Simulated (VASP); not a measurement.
# Ga3Se in VASP: further runs

Aim: see how the results for Ga3Se move with the level of theory and the settings. Levels: PBE, PBEsol. Tasks: single point.

All numbers are computed with VASP 6.6.1; they aren't measurements. Logs are shortened: lines on timing, memory, paths and dates and some standing lists are left out, and cuts for length are marked.

**1. The cell of the first run**

It takes space group Pm-3m (No. 221, cubic). Conventional cell: a = 4.373 Å, b = 4.373 Å, c = 4.373 Å, α = 90.00°, β = 90.00°, γ = 90.00°. Se (site symmetry m-3m) has 12 Ga at 3.09 Å within 4.1 Å. Ga (site symmetry 4/mmm) has 4 Se at 3.09 Å and 8 Ga at 3.09 Å within 4.1 Å.

**2. Single point, PBE**

INCAR reads:

```
SYSTEM = Ga3Se
ALGO     = Normal         ! electronic algorithm
EDIFF    = 1E-6           ! SCF threshold, eV
ENCUT    = 520            ! plane-wave cutoff, eV
GGA      = PE             ! functional
ISIF     = 2              ! what is computed and relaxed
ISMEAR   = -1             ! smearing method
LASPH    = .TRUE.         ! aspherical terms in the spheres
LCHARG   = .FALSE.        ! write CHGCAR
LREAL    = .FALSE.        ! projectors in reciprocal space
LWAVE    = .FALSE.        ! write WAVECAR
NBANDS   = 30             ! bands
NELM     = 60             ! most SCF steps
PREC     = Accurate       ! precision mode
SIGMA    = 0.05           ! smearing width, eV
```

KPOINTS reads:

```
k-points
0
G
  6 6 6
  0 0 0
```

POSCAR reads:

```
Ga3Se
1.0
    4.3725594808      0.0000000000      0.0000000000
    0.0000000000      4.3725594808      0.0000000000
    0.0000000000      0.0000000000      4.3725594808
Se Ga
1 3
Direct
    0.0000000000      0.0000000000      0.0000000000
    0.5000000000      0.5000000000      0.0000000000
    0.5000000000      0.0000000000      0.5000000000
    0.0000000000      0.5000000000      0.5000000000
```

Potentials or basis: VASP PAW PBE potentials, release 64 (Se, Ga_d).

Started as:

```
$ cat potpaw_PBE.64/Se/POTCAR potpaw_PBE.64/Ga_d/POTCAR > POTCAR
$ mpirun -np 1 vasp_std > vasp.out
```

OUTCAR:

```text
SYSTEM = Ga3Se
   EDIFF = 1E-6
   ENCUT = 520
   GGA = PE
   ISIF = 2
   ISMEAR = -1
   LASPH = .TRUE.
   LREAL = .FALSE.
   NELM = 60
   PREC = Accurate

 ion  position               nearest neighbor table
   1  0.000  0.000  0.000-
   2  0.500  0.500  0.000-
   3  0.500  0.000  0.500-
   4  0.000  0.500  0.500-

  LATTYP: Found a simple cubic cell.
 ALAT       =     4.3725594808

  Lattice vectors:

 A1 = (   4.3725594808,   0.0000000000,   0.0000000000)
 A2 = (   0.0000000000,   4.3725594808,   0.0000000000)
 A3 = (   0.0000000000,   0.0000000000,   4.3725594808)

Analysis of symmetry for initial positions (statically):
=====================================================================
 Subroutine PRICEL returns:
 Original cell was already a primitive cell.

 Routine SETGRP: Setting up the symmetry group for a
 simple cubic supercell.

 Subroutine GETGRP returns: Found 48 space group operations
 (whereof 48 operations were pure point group operations)
 out of a pool of 48 trial point group operations.

The static configuration has the point symmetry O_h .

Analysis of symmetry for dynamics (positions and initial velocities):
=====================================================================
 Subroutine PRICEL returns:
 Original cell was already a primitive cell.

 Routine SETGRP: Setting up the symmetry group for a
 simple cubic supercell.

 Subroutine GETGRP returns: Found 48 space group operations
 (whereof 48 operations were pure point group operations)
 out of a pool of 48 trial point group operations.

The dynamic configuration has the point symmetry O_h .

 Subroutine INISYM returns: Found 48 space group operations
 (whereof 48 operations are pure point group operations),
 and found     1 'primitive' translations

----------------------------------------------------------------------------------------

                                     Primitive cell

  volume of cell :      83.6002

  direct lattice vectors                    reciprocal lattice vectors
     4.372559481  0.000000000  0.000000000     0.228699004  0.000000000  0.000000000
     0.000000000  4.372559481  0.000000000     0.000000000  0.228699004  0.000000000
     0.000000000  0.000000000  4.372559481     0.000000000  0.000000000  0.228699004

  length of vectors
     4.372559481  4.372559481  4.372559481     0.228699004  0.228699004  0.228699004

  position of ions in fractional coordinates (direct lattice)
     0.000000000  0.000000000  0.000000000
     0.500000000  0.500000000  0.000000000
     0.500000000  0.000000000  0.500000000
     0.000000000  0.500000000  0.500000000

  ion indices of the primitive-cell ions
   primitive index   ion index
                 1           1
                 2           2
                 3           3
                 4           4

----------------------------------------------------------------------------------------

 KPOINTS: k-points

Automatic generation of k-mesh.
 Grid dimensions read from file:
 generate k-points for:    6    6    6

 Generating k-lattice:

  Cartesian coordinates                     Fractional coordinates (reciprocal lattice)
     0.038116501  0.000000000  0.000000000     0.166666667  0.000000000  0.000000000
     0.000000000  0.038116501  0.000000000     0.000000000  0.166666667  0.000000000
     0.000000000  0.000000000  0.038116501     0.000000000  0.000000000  0.166666667

  Length of vectors
     0.038116501  0.038116501  0.038116501

  Shift w.r.t. Gamma in fractional coordinates (k-lattice)
     0.000000000  0.000000000  0.000000000

 Subroutine IBZKPT returns following result:
 ===========================================

 Found     20 irreducible k-points:

 Following reciprocal coordinates:
            Coordinates               Weight
  0.000000  0.000000  0.000000      1.000000
  0.166667  0.000000  0.000000      6.000000
  0.333333  0.000000  0.000000      6.000000
  0.500000  0.000000  0.000000      3.000000
  0.166667  0.166667  0.000000     12.000000
  0.333333  0.166667  0.000000     24.000000
[... 12 lines left out ...]
  0.500000  0.500000  0.333333      6.000000
  0.500000  0.500000  0.500000      1.000000
   k-points           NKPTS =     20   k-points in BZ     NKDIM =     20   number of bands    NBANDS=     30
   number of dos      NEDOS =    301   number of ions     NIONS =      4
   total plane-waves  NPLWV =  46656
   dimension x,y,z NGX =    36 NGY =   36 NGZ =   36
   dimension x,y,z NGXF=    72 NGYF=   72 NGZF=   72
   ions per type =               1   3
   NGX,Y,Z   is equivalent  to a cutoff of  13.69, 13.69, 13.69 a.u.
   NGXF,Y,Z  is equivalent  to a cutoff of  27.37, 27.37, 27.37 a.u.
 SYSTEM =  Ga3Se
   PREC   = accura    normal or accurate (medium, high low for compatibility)
   ISTART =      0    job   : 0-new  1-cont  2-samecut
   ICHARG =      2    charge: 1-file 2-atom 10-const
   ISPIN  =      1    spin polarized calculation?
   LNONCOLLINEAR =      F non collinear calculations
   LSORBIT =      F    spin-orbit coupling
   LASPH  =      T    aspherical Exc in radial PAW
   ENCUT  =  520.0 eV  38.22 Ry    6.18 a.u.   8.13  8.13  8.13*2*pi/ulx,y,z
   NELM   =     60;   NELMIN=  2; NELMDL= -5     # of ELM steps
   EDIFF  = 0.1E-05   stopping-criterion for ELM
   LREAL  =      F    real-space projection
   EDIFFG = 0.1E-04   stopping-criterion for IOM
   NSW    =      0    number of steps for IOM
   IBRION =     -1    ionic relax: 0-MD 1-quasi-New 2-CG
   NFREE  =      0    steps in history (QN), initial steepest desc. (CG)
   ISIF   =      2    stress and relaxation
   ISYM   =      2    0-nonsym 1-usesym 2-fastsym
   POTIM  = 0.5000    time-step for ionic-motion
   TEBEG  =    0.0;   TEEND  =   0.0 temperature during run
   PSTRESS=    0.0 pullay stress
   NELECT =      45.0000    total number of electrons
   NUPDOWN=      -1.0000    fix difference up-down
   EMIN   =  10.00;   EMAX   =-10.00  energy-range for DOS
   EFERMI =   0.00;   METHOD = LEGACY
   ISMEAR =    -1;   SIGMA  =   0.05  broadening in eV -4-tet -1-fermi 0-gaus
   EFERMI_NEDOS =   21; number of points for ismear=-14 and -15
   IALGO  =     38    algorithm
   IMIX   =      4    mixing-type and parameters
     AMIX     =   0.40;   BMIX     =  1.00
     AMIX_MAG =   1.60;   BMIX_MAG =  1.00
  volume/ion in A,a.u.               =      20.90       141.04
  Fermi-wavevector in a.u.,A,eV,Ry     =   1.331711  2.516569 24.129304  1.773454
  Thomas-Fermi vector in A             =   2.460701
   LORBIT       =      0    0 simple, 1 ext, 2 COOP (PROOUT), +10 PAW based schemes
   GGA     = PE    functional components
   LHFCALC =     F    Hartree Fock is set to
   AEXX    =    0.0000 exact exchange contribution
   IVDW    =     0    specifies the selected vdW correction
   LEPSILON=     F    determine dielectric tensor
   LRPA    =     F    only Hartree local field effects (RPA)
 non-spin polarized calculation
  energy-cutoff  :      520.00
  volume of cell :       83.60
 maximum number of plane-waves:      2301
 NGX is ok and might be reduce to    36
   NGX = 17   NGY = 17   NGZ = 17

 number of electron      44.9999999 magnetization

 Free energy of the ion-electron system (eV)
  ---------------------------------------------------
  ext. energy  EPLUGINS =         0.00000000
  ---------------------------------------------------
  free energy    TOTEN  =       -12.41693132 eV

  energy without entropy =      -12.40709143  energy(sigma->0) =      -12.41201137

 E-fermi :   4.9934     XC(G=0): -10.4622

 val. band max:        4.9050073975   @ k =   0.5000   0.1667   0.0000
 cond. band min:       5.1088529327   @ k =   0.1667   0.1667   0.0000
 fundamental gap:      0.2038455351
 Fermi energy:         4.9933977310

 k-point     1 :       0.0000    0.0000    0.0000
  band No.  band energies     occupation
      1     -10.0778      2.00000
      2     -10.0442      2.00000
      3     -10.0442      2.00000
      4     -10.0442      2.00000
      5      -9.9875      2.00000
      6      -9.9875      2.00000
[... 22 lines left out ...]
     29      11.1139      0.00000
     30      12.2304      0.00000

 k-point     2 :       0.1667    0.0000    0.0000
  band No.  band energies     occupation
      1     -10.0577      2.00000
      2     -10.0407      2.00000
      3     -10.0293      2.00000
      4     -10.0293      2.00000
      5      -9.9852      2.00000
      6      -9.9766      2.00000
[... 22 lines left out ...]
     29      11.8958      0.00000
     30      12.4060      0.00000

 k-point     3 :       0.3333    0.0000    0.0000
  band No.  band energies     occupation
      1     -10.0331      2.00000
      2     -10.0099      2.00000
      3      -9.9890      2.00000
      4      -9.9890      2.00000
      5      -9.9786      2.00000
      6      -9.9495      2.00000
[... 22 lines left out ...]
     29      11.6681      0.00000
     30      12.1277      0.00000

 k-point     4 :       0.5000    0.0000    0.0000
  band No.  band energies     occupation
      1     -10.0290      2.00000
      2      -9.9868      2.00000
      3      -9.9558      2.00000
      4      -9.9517      2.00000
      5      -9.9517      2.00000
      6      -9.9292      2.00000
[... 22 lines left out ...]
     29       9.8245      0.00000
     30      11.3934      0.00000

 k-point     5 :       0.1667    0.1667    0.0000
  band No.  band energies     occupation
      1     -10.0430      2.00000
      2     -10.0315      2.00000
      3     -10.0202      2.00000
      4     -10.0166      2.00000
      5      -9.9787      2.00000
      6      -9.9685      2.00000
[... 22 lines left out ...]
     29      11.7703      0.00000
     30      12.3067      0.00000
[... 394 lines left out ...]
     29      12.1144      0.00000
     30      13.3146      0.00000

 k-point    18 :       0.5000    0.3333    0.3333
  band No.  band energies     occupation
      1     -10.0900      2.00000
      2      -9.9905      2.00000
      3      -9.9760      2.00000
      4      -9.9712      2.00000
      5      -9.9705      2.00000
      6      -9.9672      2.00000
[... 22 lines left out ...]
     29      12.4112      0.00000
     30      12.5517      0.00000

 k-point    19 :       0.5000    0.5000    0.3333
  band No.  band energies     occupation
      1     -10.1123      2.00000
      2      -9.9824      2.00000
      3      -9.9824      2.00000
      4      -9.9808      2.00000
      5      -9.9697      2.00000
      6      -9.9697      2.00000
[... 22 lines left out ...]
     29      12.5218      0.00000
     30      13.5338      0.00000

 k-point    20 :       0.5000    0.5000    0.5000
  band No.  band energies     occupation
      1     -10.1376      2.00000
      2      -9.9880      2.00000
      3      -9.9880      2.00000
      4      -9.9880      2.00000
      5      -9.9748      2.00000
      6      -9.9748      2.00000
[... 22 lines left out ...]
     29      13.8731      0.00000
     30      13.8731      0.00000

------------------------ aborting loop because EDIFF is reached ----------------------------------------

  FORCE on cell =-STRESS in cart. coord.  units (eV):
  Direction    XX          YY          ZZ          XY          YZ          ZX
  --------------------------------------------------------------------------------------
  -------------------------------------------------------------------------------------
  Total        0.6749504      0.6749504      0.6749504      0.0000000     -0.0000000     -0.0000000
  in kB       12.9352621     12.9352621     12.9352621      0.0000000     -0.0000000     -0.0000000
  external PRESSURE =      12.9352621 kB  Pullay stress =       0.0000000 kB

 VOLUME and BASIS-vectors are now :
 -----------------------------------------------------------------------------
  energy-cutoff  :      520.00
  volume of cell :       83.60
      direct lattice vectors                 reciprocal lattice vectors
     4.372559481  0.000000000  0.000000000     0.228699004  0.000000000  0.000000000
     0.000000000  4.372559481  0.000000000     0.000000000  0.228699004  0.000000000
     0.000000000  0.000000000  4.372559481     0.000000000  0.000000000  0.228699004

 POSITION                                       TOTAL-FORCE (eV/Angst)
 -----------------------------------------------------------------------------------
      0.00000      0.00000      0.00000         0.000000      0.000000      0.000000
      2.18628      2.18628      0.00000         0.000000      0.000000      0.000000
      2.18628      0.00000      2.18628         0.000000      0.000000      0.000000
      0.00000      2.18628      2.18628         0.000000      0.000000      0.000000
 -----------------------------------------------------------------------------------
    total drift:                                0.000000      0.000000      0.000000

  FREE ENERGIE OF THE ION-ELECTRON SYSTEM (eV)
  ---------------------------------------------------
  free  energy   TOTEN  =       -12.4169313176 eV

  energy  without entropy=      -12.4070914263  energy(sigma->0) =      -12.41201137
```

Wall time 24 s (1 thread of AMD EPYC 9R45 (Zen 5), shared host); peak memory 0.19 GiB.

Results:

```
Free energy : -12.4169 eV
Pressure    : 1.3 GPa
```

**3. Single point, PBE**

This run uses another cell than the first one, of 21.34 Å³/atom, 1.021 times its volume.

INCAR reads:

```
SYSTEM = Ga3Se
PREC     = Accurate       ! precision mode
ENCUT    = 520            ! plane-wave cutoff, eV
EDIFF    = 1E-6           ! SCF threshold, eV
ISMEAR   = -1             ! smearing method
SIGMA    = 0.05           ! smearing width, eV
LREAL    = .FALSE.        ! projectors in reciprocal space
LASPH    = .TRUE.         ! aspherical terms in the spheres
NELM     = 80             ! most SCF steps
ALGO     = Normal         ! electronic algorithm
ISIF     = 2              ! what is computed and relaxed
LWAVE    = .FALSE.        ! write WAVECAR
LCHARG   = .FALSE.        ! write CHGCAR
GGA      = PE             ! functional
NBANDS   = 30             ! bands
```

KPOINTS reads:

```
Automatic mesh
0
G
  6 6 6
  0 0 0
```

POSCAR reads:

```
Ga3Se
1.0
    4.4027160164      0.0000000000      0.0000000000
    0.0000000000      4.4027160164      0.0000000000
    0.0000000000      0.0000000000      4.4027160164
Se Ga
1 3
Direct
    0.0000000000      0.0000000000      0.0000000000
    0.5000000000      0.5000000000      0.0000000000
    0.5000000000      0.0000000000      0.5000000000
    0.0000000000      0.5000000000      0.5000000000
```

Potentials or basis: VASP PAW PBE potentials, release 64 (Se, Ga_d).

Started as:

```
$ cat potpaw_PBE.64/Se/POTCAR potpaw_PBE.64/Ga_d/POTCAR > POTCAR
$ mpirun -np 1 vasp_std > vasp.out
```

Wall time 24 s (1 thread of AMD EPYC 9R45 (Zen 5), shared host); peak memory 0.19 GiB.

Results (log left out):

```
Free energy : -12.4247 eV
Pressure    : 0.4 GPa
```

Levels at points of the mesh, in eV from the Fermi level:
| k point | band 20 | band 21 | band 22 | band 23 | band 24 | band 25 | band 26 | band 27 |
| --- | --- | --- | --- | --- | --- | --- | --- | --- |
| (0.00, 0.00, 0.00) | -3.81 | -2.81 | -2.81 | 1.63 | 1.63 | 1.63 | 4.46 | 4.46 |
| (0.50, 0.00, 0.00) | -2.85 | -2.10 | -1.06 | -0.29 | -0.29 | 1.16 | 4.09 | 4.25 |
| (0.50, 0.50, 0.00) | -2.20 | -0.80 | -0.67 | -0.67 | 1.41 | 1.66 | 1.66 | 1.87 |
| (0.50, 0.50, 0.50) | -4.97 | -4.97 | -4.97 | -3.57 | 4.06 | 4.06 | 4.06 | 8.68 |

**4. Single point, PBE (atoms moved at random)**

INCAR reads:

```
PREC = Accurate
ENCUT = 520
EDIFF = 1E-6
ISMEAR = -1
SIGMA = 0.05
LREAL = False
LASPH = True
NELM = 80
ALGO = Normal
ISIF = 2
LWAVE = False
LCHARG = False
GGA = PE
NBANDS = 30
```

KPOINTS reads:

```
Automatic mesh
0
Gamma
  6 6 6
```

POSCAR reads:

```
Ga3Se
1.0
    4.4324650000      0.0000000000      0.0000000000
    0.0000000000      4.4324650000      0.0000000000
    0.0000000000      0.0000000000      4.4324650000
Se Ga
1 3
Direct
    0.0009510000      0.0023570000      0.0027340000
    0.5122880000      0.4914970000     -0.0003980000
    0.5063790000      0.0011830000      0.4970060000
    0.0050230000      0.4984880000      0.4909640000
```

Started as:

```
$ cat potpaw_PBE.64/Se/POTCAR potpaw_PBE.64/Ga_d/POTCAR > POTCAR
$ mpirun -np 1 vasp_std > vasp.out
```

It took 2.1 min on 1 thread of AMD EPYC 9R45 (Zen 5), shared host; peak memory 0.34 GiB.

It converged, with:

| Quantity | Value |
| --- | --- |
| Free energy | -12.4199 eV |
| Pressure | -0.4 GPa |
| Largest force | 0.084 eV/Å |

Forces in eV/Å, atoms in the order of the input:
```
Se   0.022 -0.026 -0.026
Ga  -0.041  0.048 -0.055
Ga  -0.028 -0.055  0.033
Ga   0.047  0.032  0.047
```

Levels at points of the mesh, in eV from the Fermi level:
| k point | band 21 | band 22 | band 23 | band 24 | band 25 | band 26 |
| --- | --- | --- | --- | --- | --- | --- |
| (0.00, 0.00, 0.00) | -2.85 | -2.83 | 1.60 | 1.60 | 1.60 | 4.40 |
| (0.50, 0.00, 0.00) | -2.17 | -1.06 | -0.26 | -0.25 | 1.18 | 3.98 |
| (0.00, 0.50, 0.00) | -2.17 | -1.06 | -0.26 | -0.25 | 1.19 | 3.97 |
| (0.00, 0.00, 0.50) | -2.18 | -1.05 | -0.26 | -0.26 | 1.17 | 3.98 |
| (0.50, 0.50, 0.00) | -0.79 | -0.72 | -0.70 | 1.35 | 1.59 | 1.67 |
| (0.00, 0.50, 0.50) | -0.83 | -0.72 | -0.66 | 1.35 | 1.62 | 1.66 |
| (0.50, 0.00, 0.50) | -0.86 | -0.72 | -0.64 | 1.35 | 1.66 | 1.67 |
| (0.50, 0.50, 0.50) | -4.83 | -4.74 | -3.48 | 3.96 | 3.96 | 3.97 |

Caveat: the cell differs from its parent crystal (atoms moved at random).

**5. Single point, PBEsol**

This run uses another cell than the first one, of 21.77 Å³/atom, 1.042 times its volume.

INCAR reads:

```
SYSTEM = Ga3Se
PREC = Accurate ; ENCUT = 520
EDIFF = 1E-6 ; ISMEAR = -1
SIGMA = 0.05 ; LREAL = .False.
LASPH = .True. ; NELM = 60
ALGO = Normal ; ISIF = 2
LWAVE = .False. ; LCHARG = .False.
GGA = PS ; NBANDS = 30
```

KPOINTS reads:

```
Automatic mesh
0
Gamma
  4 4 4
  0 0 0
```

POSCAR reads:

```
Ga3Se
1.0
    4.4324650000      0.0000000000      0.0000000000
    0.0000000000      4.4324650000      0.0000000000
    0.0000000000      0.0000000000      4.4324650000
Se Ga
1 3
Direct
    0.0000000000      0.0000000000      0.0000000000
    0.5000000000      0.5000000000      0.0000000000
    0.5000000000      0.0000000000      0.5000000000
    0.0000000000      0.5000000000      0.5000000000
```

Started as:

```
$ cat potpaw_PBE.64/Se/POTCAR potpaw_PBE.64/Ga_d/POTCAR > POTCAR
$ mpirun -np 1 vasp_std > vasp.out
```

Wall time 14 s (1 thread of Intel Xeon Platinum 8488C (Sapphire Rapids), shared host); peak memory 0.2 GiB.

Results (log left out):

- Free energy: -13.8928 eV
- Pressure: -3.1 GPa

Levels at points of the mesh, in eV from the Fermi level:
```
           k point  band 21  band 22  band 23  band 24  band 25  band 26
(0.00, 0.00, 0.00)    -2.87    -2.87     1.59     1.59     1.59     4.36
(0.50, 0.00, 0.00)    -2.20    -1.04    -0.30    -0.30     1.12     3.96
(0.50, 0.50, 0.00)    -0.83    -0.71    -0.71     1.32     1.62     1.62
(0.50, 0.50, 0.50)    -4.88    -4.88    -3.53     3.97     3.97     3.97
```

Caveat: the PAW data sets were made with another functional, which shifts forces and pressure a little.

**6. Overview**

| level | cell | k mesh | gap on the mesh (eV) | pressure (GPa) |
| --- | --- | --- | --- | --- |
| PBE | a = 4.373 Å, 4 atoms | 6 × 6 × 6 | none | 1.3 |
| PBE | a = 4.403 Å, 4 atoms | 6 × 6 × 6 | none | 0.4 |
| PBE | a = 4.432 Å, 4 atoms | 6 × 6 × 6 | none | -0.4 |
| PBEsol | a = 4.432 Å, 4 atoms | 4 × 4 × 4 | none | -3.1 |

Alike in all rows: task single point; potentials or basis VASP PAW PBE potentials, release 64 (Se, Ga_d); no spin polarisation; cutoff (eV) 520; smearing fermi-dirac 0.05 eV.

Caveats: the PAW data sets were made with another functional, which shifts forces and pressure a little (some runs).

Total energies depend on the potentials used, so only differences within one code and one set of settings carry meaning.
